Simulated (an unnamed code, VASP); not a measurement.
Two plane-wave programs on Si

File INCAR:

```
SYSTEM = Si
PREC = Accurate
ENCUT = 520
EDIFF = 1E-6
ISMEAR = 0
SIGMA = 0.05
LREAL = .FALSE.
LASPH = .TRUE.
NELM = 100
ALGO = Normal
ISIF = 2
LWAVE = .FALSE.
LCHARG = .TRUE.
GGA = PE
LELF = .TRUE.
LVHAR = .TRUE.
NBANDS = 16
```

File KPOINTS:

```
Automatic mesh
0
G
  8 8 6
  0 0 0
```

POSCAR

```
Si
1.0
    0.0000000000     -2.7347607592     -2.7347607592
    0.0000000000      2.7347607592     -2.7347607592
    5.4695215184      0.0000000000      0.0000000000
Si
4
Direct
    0.5105296562      0.5263179864      0.0000000000
   -0.0105296562     -0.0263179864      0.5000000000
    1.0053265583      0.4679290217      0.2500000000
    0.4946734417      0.0320709783      0.7500000000
```

Input for the unnamed code:

```yaml
crystal:
  lattice:
    - [0.0, -2.7347607592, -2.7347607592]
    - [0.0, 2.7347607592, -2.7347607592]
    - [5.4695215184, 0.0, 0.0]
  atoms:
    - { symbol: Si, position: [0.5105296562, 0.5263179864, 0.0] }
    - { symbol: Si, position: [-0.0105296562, -0.0263179864, 0.5] }
    - { symbol: Si, position: [1.0053265583, 0.4679290217, 0.25] }
    - { symbol: Si, position: [0.4946734417, 0.0320709783, 0.75] }
basis:
  ecutwfc: 420
kpoints:
  mp_grid: { grid: [8, 8, 6] }
hamiltonian:
  xc: pbe
  pseudopotentials: { kind: paw, paw: { folder: soft_1 } }
scf:
  occupations: { method: gaussian, width: 0.05 }
output:
  forces: true
  stress: true
  eigenvalues: true
```

Change from the starting cell: mode 4 frozen in at -0.117 Å and mode 9 at -0.015 Å (largest displacements).

Alike in both runs: task single point; functional PBE; k mesh 8 × 8 × 6; occupations gaussian, width 0.05 eV; no spin polarisation.

|  | VASP | unnamed code |
| --- | --- | --- |
| version | VASP 6.6.1 | unnamed code |
| potentials or method | VASP PAW PBE potentials, release 64 (Si) | scalar-relativistic, plane waves, PAW |
| plane-wave cutoff (eV) | 520 | 420 |
| valence electrons in the cell | 16 | 16 |

```tsv
	VASP	unnamed code	unnamed code less VASP
gap on the k mesh at the Fermi level (eV)	0.56	0.56	-0.002
least direct gap on the mesh (eV)	0.71	0.71	0.000
pressure (GPa)	-0.5	-0.4	+0.06
traceless stress, the component that is largest in VASP (GPa)	-0.18	-0.18	-0.003
rms of the force components (eV/Å)	0.242	0.241	-0.0003
```

Atom by atom the forces differ by 0.001 eV/Å (rms over components). With one functional, cell and mesh, what is left measures potentials, basis and numerics.

Time and hardware:

|  | unnamed code | VASP |
| --- | --- | --- |
| wall time | 27 s | not given |
| run on | 1 thread | 1 core |
| processor | Arm Neoverse N1 | AMD EPYC 9R45 (Zen 5) |
| launch command | `dft run input.yaml --threads 1 --pin off --max-ram 2048MiB --backend cpu --events-out ev --progress --plain --runs-dir out` | `mpirun -np 1 vasp_std > vasp.out` |

Each time is that of a single run on a host shared with other jobs, which can slow it. A time includes anything else that the run computed. The unnamed code was a development build. These times show the scale of the cost.
